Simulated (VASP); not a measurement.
# Be (Im-3m) in VASP: a series of runs, part 2 of 2

VASP 6.6.1. Earlier steps stand in the parts before.

## Step 5: Single point, PBE (7.97 Å³/atom)

This run uses another cell than the first one, of 7.97 Å³/atom.

Contents of INCAR:

```
PREC     = Accurate       # precision mode
ENCUT    = 520            # plane-wave cutoff, eV
EDIFF    = 1E-6           # SCF threshold, eV
ISMEAR   = -1             # smearing method
SIGMA    = 0.05           # smearing width, eV
LREAL    = F              # projectors in reciprocal space
LASPH    = T              # aspherical terms in the spheres
NELM     = 100            # most SCF steps
ALGO     = Normal         # electronic algorithm
ISIF     = 2              # what is computed and relaxed
LWAVE    = F              # write WAVECAR
LCHARG   = T              # write CHGCAR
GGA      = PE             # functional
LELF     = T              # ELF
LVHAR    = T            
NBANDS   = 7              # bands
```

Contents of KPOINTS:

```
Automatic mesh
0
Gamma
  20 20 20
```

Contents of POSCAR:

```
Be
1.0
   -1.2585152229      1.2585152229      1.2585152229
    1.2585152229     -1.2585152229      1.2585152229
    1.2585152229      1.2585152229     -1.2585152229
Be
1
Direct
    0.0000000000      0.0000000000      0.0000000000
```

Potentials or basis: VASP PAW PBE potentials, release 64 (Be).

On the command line:

```bash
$ cat potpaw_PBE.64/Be/POTCAR > POTCAR
$ mpirun -np 1 vasp_std > vasp.out
```

OUTCAR:

```text
PREC = Accurate
   ENCUT = 520
   EDIFF = 1E-6
   ISMEAR = -1
   LREAL = F
   LASPH = T
   NELM = 100
   ISIF = 2
   GGA = PE

 ion  position               nearest neighbor table
   1  0.000  0.000  0.000-

  LATTYP: Found a body centered cubic cell.
 ALAT       =     2.5170304458

  Lattice vectors:

 A1 = (  -1.2585152229,   1.2585152229,   1.2585152229)
 A2 = (   1.2585152229,  -1.2585152229,   1.2585152229)
 A3 = (   1.2585152229,   1.2585152229,  -1.2585152229)

Analysis of symmetry for initial positions (statically):
=====================================================================
 Subroutine PRICEL returns:
 Original cell was already a primitive cell.

 Routine SETGRP: Setting up the symmetry group for a
 body centered cubic supercell.

 Subroutine GETGRP returns: Found 48 space group operations
 (whereof 48 operations were pure point group operations)
 out of a pool of 48 trial point group operations.

The static configuration has the point symmetry O_h .

Analysis of symmetry for dynamics (positions and initial velocities):
=====================================================================
 Subroutine PRICEL returns:
 Original cell was already a primitive cell.

 Routine SETGRP: Setting up the symmetry group for a
 body centered cubic supercell.

 Subroutine GETGRP returns: Found 48 space group operations
 (whereof 48 operations were pure point group operations)
 out of a pool of 48 trial point group operations.

The dynamic configuration has the point symmetry O_h .

 Subroutine INISYM returns: Found 48 space group operations
 (whereof 48 operations are pure point group operations),
 and found     1 'primitive' translations

----------------------------------------------------------------------------------------

                                     Primitive cell

  volume of cell :       7.9733

  direct lattice vectors                    reciprocal lattice vectors
    -1.258515223  1.258515223  1.258515223     0.000000000  0.397293565  0.397293565
     1.258515223 -1.258515223  1.258515223     0.397293565  0.000000000  0.397293565
     1.258515223  1.258515223 -1.258515223     0.397293565  0.397293565  0.000000000

  length of vectors
     2.179812308  2.179812308  2.179812308     0.561857948  0.561857948  0.561857948

  position of ions in fractional coordinates (direct lattice)
     0.000000000  0.000000000  0.000000000

  ion indices of the primitive-cell ions
   primitive index   ion index
                 1           1

----------------------------------------------------------------------------------------

 KPOINTS: Automatic mesh

Automatic generation of k-mesh.
 Grid dimensions read from file:
 generate k-points for:   20   20   20

 Generating k-lattice:

  Cartesian coordinates                     Fractional coordinates (reciprocal lattice)
     0.000000000  0.019864678  0.019864678     0.050000000  0.000000000  0.000000000
     0.019864678  0.000000000  0.019864678     0.000000000  0.050000000  0.000000000
     0.019864678  0.019864678  0.000000000     0.000000000  0.000000000  0.050000000

  Length of vectors
     0.028092897  0.028092897  0.028092897

  Shift w.r.t. Gamma in fractional coordinates (k-lattice)
     0.000000000  0.000000000  0.000000000

 Subroutine IBZKPT returns following result:
 ===========================================

 Found    256 irreducible k-points:

 Following reciprocal coordinates:
            Coordinates               Weight
  0.000000  0.000000  0.000000      1.000000
  0.050000  0.000000  0.000000     12.000000
  0.100000  0.000000  0.000000     12.000000
  0.150000  0.000000  0.000000     12.000000
  0.200000  0.000000  0.000000     12.000000
  0.250000  0.000000  0.000000     12.000000
[... 16 lines left out ...]
  0.200000  0.100000  0.000000     48.000000
  0.250000  0.100000  0.000000     48.000000
 [... further k-points ...]
   k-points           NKPTS =    256   k-points in BZ     NKDIM =    256   number of bands    NBANDS=      7
   number of dos      NEDOS =    301   number of ions     NIONS =      1
   total plane-waves  NPLWV =   4096
   dimension x,y,z NGX =    16 NGY =   16 NGZ =   16
   dimension x,y,z NGXF=    32 NGYF=   32 NGZF=   32
   ions per type =               1
   NGX,Y,Z   is equivalent  to a cutoff of  12.20, 12.20, 12.20 a.u.
   NGXF,Y,Z  is equivalent  to a cutoff of  24.41, 24.41, 24.41 a.u.
 SYSTEM =  unknown system
   PREC   = accura    normal or accurate (medium, high low for compatibility)
   ISTART =      0    job   : 0-new  1-cont  2-samecut
   ICHARG =      2    charge: 1-file 2-atom 10-const
   ISPIN  =      1    spin polarized calculation?
   LNONCOLLINEAR =      F non collinear calculations
   LSORBIT =      F    spin-orbit coupling
   LASPH  =      T    aspherical Exc in radial PAW
   ENCUT  =  520.0 eV  38.22 Ry    6.18 a.u.   4.05  4.05  4.05*2*pi/ulx,y,z
   NELM   =    100;   NELMIN=  2; NELMDL= -5     # of ELM steps
   EDIFF  = 0.1E-05   stopping-criterion for ELM
   LREAL  =      F    real-space projection
   EDIFFG = 0.1E-04   stopping-criterion for IOM
   NSW    =      0    number of steps for IOM
   IBRION =     -1    ionic relax: 0-MD 1-quasi-New 2-CG
   NFREE  =      0    steps in history (QN), initial steepest desc. (CG)
   ISIF   =      2    stress and relaxation
   ISYM   =      2    0-nonsym 1-usesym 2-fastsym
   POTIM  = 0.5000    time-step for ionic-motion
   TEBEG  =    0.0;   TEEND  =   0.0 temperature during run
   PSTRESS=    0.0 pullay stress
   NELECT =       2.0000    total number of electrons
   NUPDOWN=      -1.0000    fix difference up-down
   EMIN   =  10.00;   EMAX   =-10.00  energy-range for DOS
   EFERMI =   0.00;   METHOD = LEGACY
   ISMEAR =    -1;   SIGMA  =   0.05  broadening in eV -4-tet -1-fermi 0-gaus
   EFERMI_NEDOS =   21; number of points for ismear=-14 and -15
   IALGO  =     38    algorithm
   IMIX   =      4    mixing-type and parameters
     AMIX     =   0.40;   BMIX     =  1.00
     AMIX_MAG =   1.60;   BMIX_MAG =  1.00
  volume/ion in A,a.u.               =       7.97        53.81
  Fermi-wavevector in a.u.,A,eV,Ry     =   1.032460  1.951066 14.503438  1.065973
  Thomas-Fermi vector in A             =   2.166658
   LORBIT       =      0    0 simple, 1 ext, 2 COOP (PROOUT), +10 PAW based schemes
   GGA     = PE    functional components
   LHFCALC =     F    Hartree Fock is set to
   AEXX    =    0.0000 exact exchange contribution
   IVDW    =     0    specifies the selected vdW correction
   LEPSILON=     F    determine dielectric tensor
   LRPA    =     F    only Hartree local field effects (RPA)
 non-spin polarized calculation
  energy-cutoff  :      520.00
  volume of cell :        7.97
 maximum number of plane-waves:       236
   NGX =  7   NGY =  7   NGZ =  7

 number of electron       2.0000000 magnetization

 Free energy of the ion-electron system (eV)
  ---------------------------------------------------
  ext. energy  EPLUGINS =         0.00000000
  ---------------------------------------------------
  free energy    TOTEN  =        -3.66707053 eV

  energy without entropy =       -3.66593232  energy(sigma->0) =       -3.66650143

 E-fermi :   7.8104     XC(G=0): -10.5846

 val. band max:        7.7925516800   @ k =  -0.3500  -0.4000   0.0500
 cond. band min:       7.8298560539   @ k =   0.3000   0.2500   0.1500
 fundamental gap:      0.0373043739
 Fermi energy:         7.8103515030

 k-point     1 :       0.0000    0.0000    0.0000
  band No.  band energies     occupation
      1      -4.3494      2.00000
      2      26.9464      0.00000
      3      26.9464      0.00000
      4      26.9464      0.00000
      5      38.2556      0.00000
      6      38.2556      0.00000
      7      38.2556      0.00000
[... 221 lines left out ...]
 k-point    24 :       0.2500    0.1000    0.0000
  band No.  band energies     occupation
      1      -0.9521      2.00000
      2      15.2996      0.00000
      3      20.1492      0.00000
      4      22.9269      0.00000
      5      32.2214      0.00000
      6      33.1526      0.00000
      7      39.9674      0.00000

 [... further k-points ...]

------------------------ aborting loop because EDIFF is reached ----------------------------------------

  FORCE on cell =-STRESS in cart. coord.  units (eV):
  Direction    XX          YY          ZZ          XY          YZ          ZX
  --------------------------------------------------------------------------------------
  -------------------------------------------------------------------------------------
  Total       -0.1119611     -0.1119611     -0.1119611     -0.0000000     -0.0000000      0.0000000
  in kB      -22.4979227    -22.4979227    -22.4979227     -0.0000000     -0.0000000      0.0000000
  external PRESSURE =     -22.4979227 kB  Pullay stress =       0.0000000 kB

 VOLUME and BASIS-vectors are now :
 -----------------------------------------------------------------------------
  energy-cutoff  :      520.00
  volume of cell :        7.97
      direct lattice vectors                 reciprocal lattice vectors
    -1.258515223  1.258515223  1.258515223     0.000000000  0.397293565  0.397293565
     1.258515223 -1.258515223  1.258515223     0.397293565  0.000000000  0.397293565
     1.258515223  1.258515223 -1.258515223     0.397293565  0.397293565  0.000000000

 POSITION                                       TOTAL-FORCE (eV/Angst)
 -----------------------------------------------------------------------------------
      0.00000      0.00000      0.00000         0.000000      0.000000     -0.000000
 -----------------------------------------------------------------------------------
    total drift:                                0.000000      0.000000      0.000000

  FREE ENERGIE OF THE ION-ELECTRON SYSTEM (eV)
  ---------------------------------------------------
  free  energy   TOTEN  =        -3.6670705336 eV

  energy  without entropy=       -3.6659323249  energy(sigma->0) =       -3.66650143
```

It took 7.3 s on 1 thread of Intel Xeon 8259CL, shared host; peak memory 0.12 GiB.

What came out:

* Free energy: -3.6671 eV
* Pressure: -2.2 GPa
* Band gap on the k mesh: zero (bands 1 and 2 overlap by 5.20 eV)

## Step 6: The runs side by side

```csv
cell,gap on the mesh (eV),pressure (GPa)
"a = 2.136 Å, angles 109.5°, 1 atom",none,5.6
"a = 2.151 Å, angles 109.5°, 1 atom",none,2.7
"a = 2.165 Å, angles 109.5°, 1 atom",none,0.1
"a = 2.180 Å, angles 109.5°, 1 atom",none,-2.2
```

Alike in all rows: task single point; level PBE; potentials or basis VASP PAW PBE potentials, release 64 (Be); no spin polarisation; k mesh 20 × 20 × 20; cutoff (eV) 520; smearing fermi-dirac 0.05 eV.

Caveats: the cell stands under pressure (at least some runs).

Absolute energies hang on the potentials; compare differences alone.
